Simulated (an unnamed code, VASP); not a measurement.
## BP in VASP and in the unnamed code

File INCAR:

```
SYSTEM = BP
PREC     = Accurate       ! precision mode
ENCUT    = 600            ! plane-wave cutoff, eV
EDIFF    = 1E-6           ! SCF threshold, eV
ISMEAR   = 0              ! smearing method
SIGMA    = 0.02           ! smearing width, eV
LREAL    = .False.        ! projectors in reciprocal space
LASPH    = .True.         ! aspherical terms in the spheres
NELM     = 100            ! most SCF steps
ALGO     = Normal         ! electronic algorithm
ISIF     = 3              ! what is computed and relaxed
LWAVE    = .False.        ! write WAVECAR
LCHARG   = .False.        ! write CHGCAR
GGA      = PE             ! functional
IBRION   = 2              ! ionic algorithm
NSW      = 100            ! ionic steps
EDIFFG   = -0.01          ! ionic threshold
```

KPOINTS

```
Automatic mesh
0
Gamma
  12 12 12
  0 0 0
```

File POSCAR:

```
BP
1.0
    1.6071133708      0.9278673372      9.3145115890
   -1.6071133708      0.9278673372      9.3145115890
    0.0000000000     -1.8557346745      9.3145115890
B P
2 2
Direct
    0.9213194734      0.9213194734      0.9213194734
    0.0786805266      0.0786805266      0.0786805266
    0.2546814921      0.2546814921      0.2546814921
    0.7453185079      0.7453185079      0.7453185079
```

Input for the unnamed code:

```yaml
crystal:
  lattice:
    - [1.6071133708, 0.9278673372, 9.314511589]
    - [-1.6071133708, 0.9278673372, 9.314511589]
    - [0.0, -1.8557346745, 9.314511589]
  atoms:
    - { symbol: B, position: [0.9213194734, 0.9213194734, 0.9213194734] }
    - { symbol: B, position: [0.0786805266, 0.0786805266, 0.0786805266] }
    - { symbol: P, position: [0.2546814921, 0.2546814921, 0.2546814921] }
    - { symbol: P, position: [0.7453185079, 0.7453185079, 0.7453185079] }
basis:
  ecutwfc: 420
kpoints:
  mp_grid: { grid: [12, 12, 12] }
hamiltonian:
  xc: pbe
scf:
  occupations: { method: gaussian, width: 0.02 }
output:
  forces: true
  stress: true
  eigenvalues: true
  write_density: true
  write_potential: true
  elf: true
  volumetric_format: npy
relax:
  adjacent_minimum: "off"
  f_tol: 0.01
  max_steps: 80
  cell: { stress_tol: 0.05 }
```

Change from the starting cell: ordered vacancies on the cation sites of antifluorite (R-3m, No. 166).

Alike in both runs: task relaxation of cell and atoms; functional PBE; k mesh 12 × 12 × 12; occupations gaussian, width 0.02 eV; no spin polarisation.

|  | VASP | unnamed code |
| --- | --- | --- |
| version | VASP 6.6.1 | unnamed code |
| potentials or method | VASP PAW PBE potentials, release 64 (B, P) | scalar-relativistic, plane waves, PAW |
| plane-wave cutoff (eV) | 600 | 420 |
| valence electrons in the cell | 16 | 16 |

VASP gave:

```
gap on the k mesh at the Fermi level, each at its own relaxed structure (eV)  : 0.76
relaxed volume (Å³/atom)                                                      : 20.81
relaxed length of the cell vector where the two differ most in proportion (Å) : 9.497
```

**Question.** What did the unnamed code give for the same quantities?

**Answer.** gap on the k mesh at the Fermi level, each at its own relaxed structure (eV): 0.75; relaxed volume (Å³/atom): 20.83; relaxed length of the cell vector where the two differ most in proportion (Å): 9.498.

Cost of the runs:

- unnamed code: 30 s of wall time on 1 thread of an Intel Xeon Platinum 8259CL (Skylake/Cascade Lake), started by `dft run input.yaml --threads 1 --pin off --max-ram 2048MiB --backend cpu --events-out ev --progress --plain --runs-dir out`.

Each time is that of a single run on a host shared with other jobs, which can slow it. The unnamed code's time covers its whole relaxation, of 2 steps. The unnamed code was a development build. These times show the scale of the cost.
